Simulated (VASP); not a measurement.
# AsRuF (P2_13) in VASP: single point with r2SCAN

Aim: the single point of AsRuF with r2SCAN.

All numbers are computed with VASP 6.6.1; they aren't measurements. Logs are shortened: lines on timing, memory, paths and dates and some standing lists are left out, and cuts for length are marked.

## Step 1: The cell of the first run

The structure is cubic, space group P2_13 (No. 198). Conventional cell: a = 5.339 Å, b = 5.339 Å, c = 5.339 Å, α = 90.00°, β = 90.00°, γ = 90.00°. Ru (site symmetry 3) has 3 As at 2.22 Å and 3 F at 2.22 Å within 2.9 Å. Within 3.1 Å of As (site symmetry 3) lie 3 Ru at 2.22 Å and 7 F at 2.24 to 3.01 Å. F (site symmetry 3) has 3 Ru at 2.22 Å and 7 As at 2.24 to 3.01 Å within 3.1 Å.

## Step 2: Single point, r2SCAN

The input, POSCAR:

```
AsRuF
1.0
    5.3389990000      0.0000000000      0.0000000000
    0.0000000000      5.3389990000      0.0000000000
    0.0000000000      0.0000000000      5.3389990000
Ru As F
4 4 4
Direct
    0.0001000000      0.0001000000      0.0001000000
    0.4999000000      0.9999000000      0.5001000000
    0.5001000000      0.4999000000      0.9999000000
    0.9999000000      0.5001000000      0.4999000000
    0.6208000000      0.6208000000      0.6208000000
    0.8792000000      0.3792000000      0.1208000000
    0.1208000000      0.8792000000      0.3792000000
    0.3792000000      0.1208000000      0.8792000000
    0.3789000000      0.3789000000      0.3789000000
    0.1211000000      0.6211000000      0.8789000000
    0.8789000000      0.1211000000      0.6211000000
    0.6211000000      0.8789000000      0.1211000000
```

The input, INCAR.step1:

```
SYSTEM = AsRuF
PREC     = Accurate       ! precision mode
ENCUT    = 520            ! plane-wave cutoff, eV
ISMEAR   = -1             ! smearing method
SIGMA    = 0.0628         ! smearing width, eV
LREAL    = .FALSE.        ! projectors in reciprocal space
LASPH    = .TRUE.         ! aspherical terms in the spheres
NELM     = 80             ! most SCF steps
NBANDS   = 64             ! bands
GGA      = PE             ! functional
ALGO     = Normal         ! electronic algorithm
EDIFF    = 1E-4           ! SCF threshold, eV
LWAVE    = .TRUE.         ! write WAVECAR
LCHARG   = .FALSE.        ! write CHGCAR
```

The input, INCAR.step2:

```
SYSTEM = AsRuF
PREC     = Accurate       ! precision mode
ENCUT    = 520            ! plane-wave cutoff, eV
EDIFF    = 1E-6           ! SCF threshold, eV
ISMEAR   = -1             ! smearing method
SIGMA    = 0.0628         ! smearing width, eV
LREAL    = .FALSE.        ! projectors in reciprocal space
LASPH    = .TRUE.         ! aspherical terms in the spheres
NELM     = 80             ! most SCF steps
ALGO     = Normal         ! electronic algorithm
ISIF     = 2              ! what is computed and relaxed
LWAVE    = .FALSE.        ! write WAVECAR
LCHARG   = .FALSE.        ! write CHGCAR
METAGGA  = R2SCAN         ! meta-GGA
LMIXTAU  = .TRUE.       
NBANDS   = 64             ! bands
ISTART   = 1
```

The input, KPOINTS:

```
Automatic mesh
0
G
  6 6 6
  0 0 0
```

Potentials or basis: VASP PAW PBE potentials, release 64 (Ru_pv, As, F).

Run with:

```
cat potpaw_PBE.64/Ru_pv/POTCAR potpaw_PBE.64/As/POTCAR potpaw_PBE.64/F/POTCAR > POTCAR
cp INCAR.step1 INCAR
mpirun -np 1 vasp_std > vasp.out
cp INCAR.step2 INCAR
mpirun -np 1 vasp_std > vasp.out
```

OUTCAR:

```text
SYSTEM = AsRuF
   PREC = Accurate
   ENCUT = 520
   EDIFF = 1E-6
   ISMEAR = -1
   LREAL = .FALSE.
   LASPH = .TRUE.
   NELM = 80
   ISIF = 2
   METAGGA = R2SCAN
   ISTART = 1

 ion  position               nearest neighbor table
   1  0.000  0.000  0.000-   6 2.22   7 2.22   8 2.22  10 2.22  11 2.22  12 2.22
   2  0.500  1.000  0.500-   5 2.22   7 2.22   8 2.22   9 2.22  11 2.22  12 2.22
   3  0.500  0.500  1.000-   5 2.22   6 2.22   8 2.22   9 2.22  10 2.22  12 2.22
   4  1.000  0.500  0.500-   5 2.22   6 2.22   7 2.22   9 2.22  10 2.22  11 2.22
   5  0.621  0.621  0.621-   2 2.22   3 2.22   4 2.22   9 2.24
   6  0.879  0.379  0.121-   1 2.22   3 2.22   4 2.22  10 2.24
   7  0.121  0.879  0.379-   1 2.22   2 2.22   4 2.22  11 2.24
   8  0.379  0.121  0.879-   1 2.22   2 2.22   3 2.22  12 2.24
   9  0.379  0.379  0.379-   2 2.22   3 2.22   4 2.22   5 2.24
  10  0.121  0.621  0.879-   1 2.22   3 2.22   4 2.22   6 2.24
  11  0.879  0.121  0.621-   1 2.22   2 2.22   4 2.22   7 2.24
  12  0.621  0.879  0.121-   1 2.22   2 2.22   3 2.22   8 2.24

  LATTYP: Found a simple cubic cell.
 ALAT       =     5.3389990000

  Lattice vectors:

 A1 = (   5.3389990000,   0.0000000000,   0.0000000000)
 A2 = (   0.0000000000,   5.3389990000,   0.0000000000)
 A3 = (   0.0000000000,   0.0000000000,   5.3389990000)

Analysis of symmetry for initial positions (statically):
=====================================================================
 Subroutine PRICEL returns:
 Original cell was already a primitive cell.

 Routine SETGRP: Setting up the symmetry group for a
 simple cubic supercell.

 Subroutine GETGRP returns: Found 12 space group operations
 (whereof  3 operations were pure point group operations)
 out of a pool of 48 trial point group operations.

The static configuration has the point symmetry C_3 .
 The point group associated with its full space group is T   .

Analysis of symmetry for dynamics (positions and initial velocities):
=====================================================================
 Subroutine PRICEL returns:
 Original cell was already a primitive cell.

 Routine SETGRP: Setting up the symmetry group for a
 simple cubic supercell.

 Subroutine GETGRP returns: Found 12 space group operations
 (whereof  3 operations were pure point group operations)
 out of a pool of 48 trial point group operations.

The dynamic configuration has the point symmetry C_3 .
[... 128 lines left out ...]
   TEBEG  =    0.0;   TEEND  =   0.0 temperature during run
   PSTRESS=    0.0 pullay stress
   NELECT =     104.0000    total number of electrons
   NUPDOWN=      -1.0000    fix difference up-down
   EMIN   =  10.00;   EMAX   =-10.00  energy-range for DOS
   EFERMI =   0.00;   METHOD = LEGACY
   ISMEAR =    -1;   SIGMA  =   0.06  broadening in eV -4-tet -1-fermi 0-gaus
   EFERMI_NEDOS =   21; number of points for ismear=-14 and -15
   IALGO  =     38    algorithm
   IMIX   =      4    mixing-type and parameters
     AMIX     =   0.40;   BMIX     =  1.00
     AMIX_MAG =   1.60;   BMIX_MAG =  1.00
  volume/ion in A,a.u.               =      12.68        85.58
  Fermi-wavevector in a.u.,A,eV,Ry     =   1.441981  2.724948 28.290706  2.079308
  Thomas-Fermi vector in A             =   2.560552
   LORBIT       =      0    0 simple, 1 ext, 2 COOP (PROOUT), +10 PAW based schemes
   METAGGA = R2SCAN    functional components
   LHFCALC =     F    Hartree Fock is set to
   AEXX    =    0.0000 exact exchange contribution
   IVDW    =     0    specifies the selected vdW correction
   LEPSILON=     F    determine dielectric tensor
   LRPA    =     F    only Hartree local field effects (RPA)
 non-spin polarized calculation
  energy-cutoff  :      520.00
  volume of cell :      152.19
 maximum number of plane-waves:      4116
   NGX = 19   NGY = 19   NGZ = 19

 number of electron     104.0000050 magnetization

 Free energy of the ion-electron system (eV)
  ---------------------------------------------------
  ext. energy  EPLUGINS =         0.00000000
  ---------------------------------------------------
  free energy    TOTEN  =      -181.37078073 eV

  energy without entropy =     -181.37077838  energy(sigma->0) =     -181.37077955

 E-fermi :   8.5971     XC(G=0): -12.7839

 val. band max:        7.7524069669   @ k =   0.5000   0.5000   0.0000
 cond. band min:       9.3985923502   @ k =   0.3333   0.3333   0.3333
 fundamental gap:      1.6461853832
 Fermi energy:         8.5970546780

 k-point     1 :       0.0000    0.0000    0.0000
  band No.  band energies     occupation
      1     -35.2826      2.00000
      2     -35.2826      2.00000
      3     -35.2826      2.00000
      4     -35.2520      2.00000
      5     -35.2520      2.00000
      6     -35.2468      2.00000
[... 1597 lines left out ...]
     63      13.5617      0.00000
     64      13.5617      0.00000

------------------------ aborting loop because EDIFF is reached ----------------------------------------

  FORCE on cell =-STRESS in cart. coord.  units (eV):
  Direction    XX          YY          ZZ          XY          YZ          ZX
  --------------------------------------------------------------------------------------
  -------------------------------------------------------------------------------------
  Total       29.4538769     29.4538769     29.4538769     -0.0000000      0.0000000      0.0000000
  in kB      310.0798399    310.0798399    310.0798399     -0.0000000      0.0000000      0.0000000
  external PRESSURE =     310.0798399 kB  Pullay stress =       0.0000000 kB

 VOLUME and BASIS-vectors are now :
 -----------------------------------------------------------------------------
  energy-cutoff  :      520.00
  volume of cell :      152.19
      direct lattice vectors                 reciprocal lattice vectors
     5.338999000  0.000000000  0.000000000     0.187301028  0.000000000  0.000000000
     0.000000000  5.338999000  0.000000000     0.000000000  0.187301028  0.000000000
     0.000000000  0.000000000  5.338999000     0.000000000  0.000000000  0.187301028

 POSITION                                       TOTAL-FORCE (eV/Angst)
 -----------------------------------------------------------------------------------
      0.00053      0.00053      0.00053        -0.528763     -0.528763     -0.528763
      2.66897      5.33847      2.67003         0.528763      0.528763     -0.528763
      2.67003      2.66897      5.33847        -0.528763      0.528763      0.528763
      5.33847      2.67003      2.66897         0.528763     -0.528763      0.528763
      3.31445      3.31445      3.31445         0.104901      0.104901      0.104901
      4.69405      2.02455      0.64495        -0.104901     -0.104901      0.104901
      0.64495      4.69405      2.02455         0.104901     -0.104901     -0.104901
      2.02455      0.64495      4.69405        -0.104901      0.104901     -0.104901
      2.02295      2.02295      2.02295         0.221172      0.221172      0.221172
      0.64655      3.31605      4.69245        -0.221172     -0.221172      0.221172
      4.69245      0.64655      3.31605         0.221172     -0.221172     -0.221172
      3.31605      4.69245      0.64655        -0.221172      0.221172     -0.221172
 -----------------------------------------------------------------------------------
    total drift:                               -0.000000     -0.000000     -0.000000

  FREE ENERGIE OF THE ION-ELECTRON SYSTEM (eV)
  ---------------------------------------------------
  free  energy   TOTEN  =      -181.3707807287 eV

  energy  without entropy=     -181.3707783797  energy(sigma->0) =     -181.37077955
```

Wall time 16 min (1 thread of Intel Xeon 8481C, shared host); peak memory 0.37 GiB.

Results:

- Free energy: -181.3708 eV
- Pressure: 31.0 GPa
- Largest force: 0.916 eV/Å
- Band gap on the k mesh: 1.65 eV (least direct gap 1.78 eV)

Forces in eV/Å, atoms in the order of the input:
```
Ru  -0.529 -0.529 -0.529
Ru   0.529  0.529 -0.529
Ru  -0.529  0.529  0.529
Ru   0.529 -0.529  0.529
As   0.105  0.105  0.105
As  -0.105 -0.105  0.105
As   0.105 -0.105 -0.105
As  -0.105  0.105 -0.105
F    0.221  0.221  0.221
F   -0.221 -0.221  0.221
F    0.221 -0.221 -0.221
F   -0.221  0.221 -0.221
```

Levels at points of the mesh, in eV from the valence-band top:
```tsv
k point	band 49	band 50	band 51	band 52	band 53	band 54	band 55	band 56
(0.00, 0.00, 0.00)	-0.44	-0.44	-0.44	-0.35	2.48	2.50	2.50	2.50
(0.50, 0.00, 0.00)	-0.36	-0.36	-0.08	-0.08	2.39	2.39	2.72	2.72
(0.50, 0.50, 0.00)	-0.41	-0.41	0.00	0.00	2.06	2.06	3.21	3.21
(0.50, 0.50, 0.50)	-0.43	-0.43	-0.43	-0.43	1.85	1.85	1.85	1.85
```

Caveat: the cell stands under pressure; the PAW data sets were made with another functional, which shifts forces and pressure a little.
